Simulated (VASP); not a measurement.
# AlCo (P4/mmm) in VASP: a series of runs, part 2 of 2

VASP 6.6.1.

## 3. Single point, PBEsol (strain +0.080 along x and y, +0.040 along z)

Contents of INCAR:

```
SYSTEM = AlCo
ALGO = Normal ; EDIFF = 1E-6
ENCUT = 520 ; GGA = PS
ISIF = 2 ; ISMEAR = 0
LASPH = .True. ; LCHARG = .False.
LREAL = .False. ; LWAVE = .False.
NBANDS = 13 ; NELM = 60
PREC = Accurate ; SIGMA = 0.15
```

Contents of KPOINTS:

```
k-points
0
Gamma
  16 16 16
  0 0 0
```

Contents of POSCAR:

```
AlCo
1.0
    3.0449554668      0.0000000000      0.0000000000
    0.0000000000      3.0449554668      0.0000000000
    0.0000000000      0.0000000000      2.9321793384
Al Co
1 1
Direct
    0.0000000000      0.0000000000      0.0000000000
    0.5000000000      0.5000000000      0.5000000000
```

Potentials or basis: VASP PAW PBE potentials, release 64 (Al, Co).

Started as:

```
$ cat potpaw_PBE.64/Al/POTCAR potpaw_PBE.64/Co/POTCAR > POTCAR
$ mpirun -np 1 vasp_std > vasp.out
```

OUTCAR:

```text
SYSTEM = AlCo
   EDIFF = 1E-6
   ENCUT = 520
   GGA = PS
   ISIF = 2
   ISMEAR = 0
   LASPH = .True.
   LREAL = .False.
   NELM = 60
   PREC = Accurate

 ion  position               nearest neighbor table
   1  0.000  0.000  0.000-   2 2.60   2 2.60   2 2.60   2 2.60   2 2.60   2 2.60   2 2.60   2 2.60

   2  0.500  0.500  0.500-   1 2.60   1 2.60   1 2.60   1 2.60   1 2.60   1 2.60   1 2.60   1 2.60

  LATTYP: Found a simple tetragonal cell.
 ALAT       =     3.0449554668
 C/A-ratio  =     0.9629629630

  Lattice vectors:

 A1 = (   3.0449554668,   0.0000000000,   0.0000000000)
 A2 = (   0.0000000000,   3.0449554668,   0.0000000000)
 A3 = (   0.0000000000,   0.0000000000,   2.9321793384)

Analysis of symmetry for initial positions (statically):
=====================================================================
 Subroutine PRICEL returns:
 Original cell was already a primitive cell.

 Routine SETGRP: Setting up the symmetry group for a
 simple tetragonal supercell.

 Subroutine GETGRP returns: Found 16 space group operations
 (whereof 16 operations were pure point group operations)
 out of a pool of 16 trial point group operations.

The static configuration has the point symmetry D_4h.

[... 177 lines left out ...]
      8      13.2592      0.00000
      9      14.4935      0.00000
     10      16.4349      0.00000
     11      16.6241      0.00000
     12      20.7660      0.00000
     13      27.6289      0.00000
[... 354 lines left out ...]
  band No.  band energies     occupation
      1       2.2310      2.00000
      2       2.8139      2.00000
      3       6.5929      2.00000
      4       6.9099      2.00000
      5       7.2573      2.00000
      6       7.8379      2.00000
      7       8.4432      0.60241
      8      14.8839      0.00000
      9      15.8542      0.00000
     10      19.0914      0.00000
     11      19.1214      0.00000
     12      19.3006      0.00000
     13      22.8414      0.00000

 [... further k-points ...]

------------------------ aborting loop because EDIFF is reached ----------------------------------------

  FORCE on cell =-STRESS in cart. coord.  units (eV):
  Direction    XX          YY          ZZ          XY          YZ          ZX
  --------------------------------------------------------------------------------------
  -------------------------------------------------------------------------------------
  Total       -4.3191451     -4.3191451     -3.6337013      0.0000000      0.0000000      0.0000000
  in kB     -254.5399528   -254.5399528   -214.1447274      0.0000000      0.0000000      0.0000000
  external PRESSURE =    -241.0748777 kB  Pullay stress =       0.0000000 kB

 VOLUME and BASIS-vectors are now :
 -----------------------------------------------------------------------------
  energy-cutoff  :      520.00
  volume of cell :       27.19
      direct lattice vectors                 reciprocal lattice vectors
     3.044955467  0.000000000  0.000000000     0.328412028  0.000000000  0.000000000
     0.000000000  3.044955467  0.000000000     0.000000000  0.328412028  0.000000000
     0.000000000  0.000000000  2.932179338     0.000000000  0.000000000  0.341043260

 POSITION                                       TOTAL-FORCE (eV/Angst)
 -----------------------------------------------------------------------------------
      0.00000      0.00000      0.00000         0.000000      0.000000      0.000000
      1.52248      1.52248      1.46609         0.000000      0.000000      0.000000
 -----------------------------------------------------------------------------------
    total drift:                                0.000000      0.000000     -0.000000

  FREE ENERGIE OF THE ION-ELECTRON SYSTEM (eV)
  ---------------------------------------------------
  free  energy   TOTEN  =       -12.6582116349 eV

  energy  without entropy=      -12.6437501174  energy(sigma->0) =      -12.65098088
```

stdout:

```text
POSCAR found type information on POSCAR AlCo
 POSCAR found :  2 types and       2 ions
 scaLAPACK will be used
 -----------------------------------------------------------------------------
|                                                                             |
|                                                                             |
|     You enforced a specific xc type in the INCAR file but a different       |
|     I HOPE YOU KNOW WHAT YOU ARE DOING!                                     |
|                                                                             |
 -----------------------------------------------------------------------------

 LDA part: xc-table for (Slater+PW92), standard interpolation
 POSCAR, INCAR and KPOINTS ok, starting setup
 FFT: planning ... GRIDC
 FFT: planning ... GRID_SOFT
 FFT: planning ... GRID
 WAVECAR not read
 entering main loop
```

It took 2.2 min on 1 thread of AMD EPYC 7R13, shared host; peak memory 0.23 GiB.

What came out:

```
Free energy            : -12.6582 eV
Pressure               : -24.1 GPa
Band gap on the k mesh : zero (bands 6 and 7 overlap by 2.63 eV)
```

Stress tensor (GPa, compression positive):
```
-25.45   0.00   0.00
  0.00 -25.45   0.00
  0.00   0.00 -21.41
```

Levels at points of the mesh, in eV from the Fermi level:
```
           k point  band 2  band 3  band 4  band 5  band 6  band 7  band 8  band 9  band 10  band 11
(0.00, 0.00, 0.00)   -2.30   -2.25   -0.67   -0.54   -0.54    4.87    4.87    6.11     8.05     8.24
(0.50, 0.00, 0.00)   -5.83   -1.84   -1.39   -1.15   -0.47    0.06    8.18    9.34     9.66    10.52
(0.50, 0.50, 0.00)   -2.50   -2.42   -2.42   -0.99   -0.99   -0.22    1.80    2.50    11.63    14.88
(0.00, 0.00, 0.50)   -5.71   -1.78   -1.36   -1.36   -0.56    0.34    8.25    9.47     9.47    10.00
(0.50, 0.00, 0.50)   -2.42   -2.30   -2.09   -1.17   -1.15   -0.13    2.14    2.77    10.81    14.11
(0.50, 0.50, 0.50)   -3.16   -3.16   -0.18   -0.07    2.41    2.41    2.50    2.82     4.35     4.74
```

Caveat: the cell differs from its parent crystal (strain +0.080 along x and y, +0.040 along z); the cell stands under tension; the PAW data sets were made with another functional, which shifts forces and pressure a little; the run has no spin polarisation. Spin polarisation is off, so any magnetic state and its effect on volume and gap are missing.

## 4. Single point, PBEsol+U

This run uses another cell than the first one, of 10.31 Å³/atom.

Contents of INCAR:

```
PREC     = Accurate       # precision mode
ENCUT    = 520            # plane-wave cutoff, eV
EDIFF    = 1E-6           # SCF threshold, eV
ISMEAR   = 0              # smearing method
SIGMA    = 0.15           # smearing width, eV
LREAL    = False          # projectors in reciprocal space
LASPH    = True           # aspherical terms in the spheres
NELM     = 150            # most SCF steps
ALGO     = Normal         # electronic algorithm
ISIF     = 2              # what is computed and relaxed
LWAVE    = False          # write WAVECAR
LCHARG   = False          # write CHGCAR
LMAXMIX  = 4              # l up to which the mixer works
LDAU     = True           # DFT+U
LDAUTYPE = 2            
LDAUL    = -1 2           # shell
LDAUU    = 0 2            # U, eV
LDAUJ    = 0 0          
LDAUPRINT= 1            
GGA      = PS             # functional
NBANDS   = 13             # bands
```

Contents of KPOINTS:

```
Automatic mesh
0
Gamma
  16 16 16
```

Contents of POSCAR:

```
AlCo
1.0
    2.8194032100      0.0000000000      0.0000000000
    0.0000000000      2.8194032100      0.0000000000
    0.0000000000      0.0000000000      2.5938509532
Al Co
1 1
Direct
    0.0000000000      0.0000000000      0.0000000000
    0.5000000000      0.5000000000      0.5000000000
```

Started as:

```
$ cat potpaw_PBE.64/Al/POTCAR potpaw_PBE.64/Co/POTCAR > POTCAR
$ mpirun -np 1 vasp_std > vasp.out
```

Run time: 2.2 min. Hardware: 1 thread of AMD EPYC 7R13, shared host; peak memory 0.2 GiB.

Results (log left out):

| Item | Value |
| --- | --- |
| Free energy | -11.1941 eV |
| Pressure | 17.5 GPa |
| Band gap on the k mesh | zero (bands 6 and 7 overlap by 2.85 eV) |

Stress tensor (GPa, compression positive):
```
 8.82  0.00  0.00
 0.00  8.82  0.00
 0.00  0.00 34.72
```

Levels at points of the mesh, in eV from the Fermi level:
| k point | band 2 | band 3 | band 4 | band 5 | band 6 | band 7 | band 8 | band 9 | band 10 | band 11 |
| --- | --- | --- | --- | --- | --- | --- | --- | --- | --- | --- |
| (0.00, 0.00, 0.00) | -3.56 | -3.38 | -1.46 | -1.08 | -1.08 | 5.66 | 5.66 | 9.03 | 9.07 | 9.38 |
| (0.50, 0.00, 0.00) | -7.18 | -2.81 | -2.47 | -1.79 | -0.98 | 0.07 | 8.51 | 10.38 | 11.74 | 13.47 |
| (0.50, 0.50, 0.00) | -3.55 | -3.16 | -3.16 | -1.66 | -1.66 | -0.39 | 2.38 | 3.51 | 15.97 | 17.89 |
| (0.00, 0.00, 0.50) | -6.27 | -2.64 | -2.45 | -2.45 | -1.25 | 0.98 | 8.72 | 10.61 | 10.61 | 12.73 |
| (0.50, 0.00, 0.50) | -3.38 | -2.79 | -2.25 | -2.21 | -2.13 | -0.11 | 3.33 | 4.40 | 13.57 | 15.67 |
| (0.50, 0.50, 0.50) | -4.68 | -4.64 | -0.31 | 0.07 | 2.46 | 2.46 | 2.89 | 5.27 | 5.40 | 6.28 |

Eigenvalues of the final occupation matrices:
| site | spin | trace | eigenvalues |
| --- | --- | --- | --- |
| site 2 d | 1 | 3.86 | 0.65 0.65 0.84 0.86 0.86 |
| site 2 d | 2 | 3.86 | 0.65 0.65 0.84 0.86 0.86 |

Caveat: the stress differs along the axes, from 9 to 35 GPa; the PAW data sets were made with another functional, which shifts forces and pressure a little; the run has no spin polarisation; U without spin polarisation on a metal has little footing; the U is typed as a test and isn't derived for this compound.

## 5. Summary

| level | U | cell | gap on the mesh (eV) | pressure (GPa) |
| --- | --- | --- | --- | --- |
| PBEsol | - | a = 2.932, b = 2.932, c = 3.045 Å, 2 atoms | none | -21.0 |
| PBEsol | - | a = 3.045, b = 3.045, c = 2.932 Å, 2 atoms | none | -24.1 |
| PBEsol+U | Co d U = 2.0 eV | a = 2.819, b = 2.819, c = 2.594 Å, 2 atoms | none | 17.5 |

Alike in all rows: task single point; potentials or basis VASP PAW PBE potentials, release 64 (Al, Co); no spin polarisation; k mesh 16 × 16 × 16; cutoff (eV) 520; smearing gaussian 0.15 eV.

Caveats: the PAW data sets were made with another functional, which shifts forces and pressure a little; the run has no spin polarisation; the cell stands under tension (at least some runs); the stress differs along the axes, from 9 to 35 GPa (at least some runs); U without spin polarisation on a metal has little footing (at least some runs); the U is typed as a test and isn't derived for this compound (at least some runs).

Absolute energies hang on the potentials; compare differences alone.
